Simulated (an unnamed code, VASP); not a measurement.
## Au in VASP and in the unnamed code

Contents of INCAR:

```
ALGO = Fast
EDIFF = 1E-6
ENCUT = 520
GGA = PS
ISIF = 2
ISMEAR = 0
LASPH = T
LCHARG = F
LREAL = F
LWAVE = F
NBANDS = 18
NELM = 80
PREC = Accurate
SIGMA = 0.15
```

File KPOINTS:

```
k-points
0
Gamma
  24 24 12
```

POSCAR

```
Au
1.0
    1.5157661584     -2.7057783313      0.0000000000
    1.5157661584      2.7057783313      0.0000000000
    0.0000000000      0.0000000000      4.8006775662
Au
2
Direct
    0.6638639510      0.3361360490      0.2500000000
    0.3361360490      0.6638639510      0.7500000000
```

Input for the unnamed code:

```yaml
crystal:
  lattice:
    - [1.5157661584, -2.7057783313, 0.0]
    - [1.5157661584, 2.7057783313, 0.0]
    - [0.0, 0.0, 4.8006775662]
  atoms:
    - { symbol: Au, position: [0.663863951, 0.336136049, 0.25] }
    - { symbol: Au, position: [0.336136049, 0.663863951, 0.75] }
basis:
  ecutwfc: 420
kpoints:
  mp_grid: { grid: [24, 24, 12] }
hamiltonian:
  xc: pbesol
scf:
  occupations: { method: gaussian, width: 0.15 }
output:
  forces: true
  stress: true
  eigenvalues: true
```

Change from the starting cell: strain +0.0750 x Voigt [1, 1, 0, 0, 0, 0], atoms carried along.

Alike in both runs: task single point; functional PBEsol; k mesh 24 × 24 × 12; occupations gaussian, width 0.15 eV; no spin polarisation.

|  | VASP | unnamed code |
| --- | --- | --- |
| version | VASP 6.6.1 | unnamed code |
| potentials or method | VASP PAW PBE potentials, release 64 (Au) | scalar-relativistic, plane waves, PAW |
| plane-wave cutoff (eV) | 520 | 420 |
| valence electrons in the cell | 22 | 38 |

|  | VASP | unnamed code | unnamed code less VASP |
| --- | --- | --- | --- |
| gap on the k mesh at the Fermi level (eV) | none | none | - |
| pressure (GPa) | -16.1 | -15.9 | +0.13 |
| traceless stress, the component that is largest in VASP (GPa) | 1.37 | 1.39 | +0.022 |

VASP's potentials were made for PBE, not for PBEsol. A gap of «none» marks a metal or a gap that the smearing closes. With one functional, cell and mesh, what is left measures potentials, basis and numerics. VASP's potentials hold 22 valence electrons a cell and the unnamed code's 38, so a difference there can come from the potentials and not from the codes.

Spin-orbit coupling is off throughout.

Time and hardware:

- unnamed code: 20 s of wall time on 1 thread of an Intel Xeon 6975P-C (Granite Rapids), started by `dft run input.yaml --threads 1 --pin off --max-ram 2560MiB --backend cpu --events-out ev --progress --plain --runs-dir out`.

Each run was timed once on a shared host, so it is rough. A run may also have computed things that aren't shown. The unnamed code was a development build. These times show the scale of the cost.
